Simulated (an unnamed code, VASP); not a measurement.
# CuO in VASP and in the unnamed code

```
Cu O
1.0
     2.34185   -1.71130    0.00000
     2.34185    1.71130    0.00000
    -0.85003    0.00000    5.05787
Cu O
2 2
Cartesian
  1.1709 0.8557 0.0000
  0.7459 -0.8557 2.5289
  2.1293 -0.2273 1.2645
  1.7043 0.2273 3.7934
```

Alike in both runs: functional PBE; k mesh 12 × 12 × 8; occupations gaussian, width 0.05 eV; no spin polarisation.

The unnamed code relaxed the structure, and its values are those at the end. VASP's run is a single point on that final structure, the one shown.

|  | VASP | unnamed code |
| --- | --- | --- |
| version | VASP 6.6.1 | unnamed code |
| potentials or method | VASP PAW PBE potentials, release 64 (Cu, O) | scalar-relativistic, plane waves, PAW |
| plane-wave cutoff (eV) | 600 | 420 |
| valence electrons in the cell | 34 | 50 |

VASP gave:

- gap on the k mesh at the Fermi level (eV): none
- pressure (GPa): 7.8
- rms of the force components (eV/Å): 0.021

Estimate the unnamed code's values.

gap on the k mesh at the Fermi level (eV): none; pressure (GPa): 7.2; rms of the force components (eV/Å): 0.001.

A gap of «none» marks a metal or a gap that the smearing closes. VASP's potentials hold 34 valence electrons a cell and the unnamed code's 50, so a difference there can come from the potentials and not from the codes. The unnamed code's warnings: stress scf threshold loose.

Run times:

|  | VASP | unnamed code |
| --- | --- | --- |
| wall time | not given | 10 s |
| run on | 1 core | 4 threads |
| processor | virtual AMD Turin | Intel Xeon 6975P-C (Granite Rapids) |
| launch command | `mpirun -np 1 vasp_std > vasp.out` | `dft run input.yaml --threads 4 --pin off --max-ram 10240MiB --backend cpu --events-out ev --progress --plain --runs-dir out` |

Each time is that of a single run on a shared host, so it is rough. The unnamed code's time covers its whole relaxation, of 4 steps. The unnamed code was a development build.
